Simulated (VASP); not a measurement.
Set up this calculation in VASP 6.6.1, as the native input.

- Task: single point
- Functional: PBE
- Potentials or basis: VASP PAW PBE potentials, release 64 (Cr_pv)
- Cutoff: 520 eV
- k mesh: 15 × 15 × 15
- Occupations: methfessel-paxton, width 0.03 eV
- Spin: no spin polarisation
- Dipole correction: no
- Further INCAR settings: ALGO = Normal; EDIFF = 1e-06; NBANDS = 12

The structure of Cr lies in POSCAR:

```
Cr
1.0
   -1.4243177237      1.4243177237      1.4243177237
    1.4243177237     -1.4243177237      1.4243177237
    1.4243177237      1.4243177237     -1.4243177237
Cr
1
Direct
    0.0000000000      0.0000000000      0.0000000000
```

These files were run (other wordings do the same):

INCAR

```
SYSTEM = Cr
PREC = Accurate
ENCUT = 520
EDIFF = 1E-6
ISMEAR = 1
SIGMA = 0.03
LREAL = .FALSE.
LASPH = .TRUE.
NELM = 80
ALGO = Normal
ISIF = 2
LWAVE = .FALSE.
LCHARG = .FALSE.
GGA = PE
NBANDS = 12
```

KPOINTS

```
regular mesh
0
G
  15 15 15
  0 0 0
```

Potentials or basis: VASP PAW PBE potentials, release 64 (Cr_pv).

The run is started by

```console
$ cat potpaw_PBE.64/Cr_pv/POTCAR > POTCAR
$ mpirun -np 1 vasp_std > vasp.out
```

Results of the run:

The pressure is -0.9 GPa and the band gap on the k mesh is zero (band 6 reaches 13.30 eV, above the bottom of band 7 at 10.07 eV).

Caveat: the run has no spin polarisation.

It took 9.9 s on 1 thread of Intel Xeon 6975P-C, with other jobs on the host, peak memory 0.13 GiB.
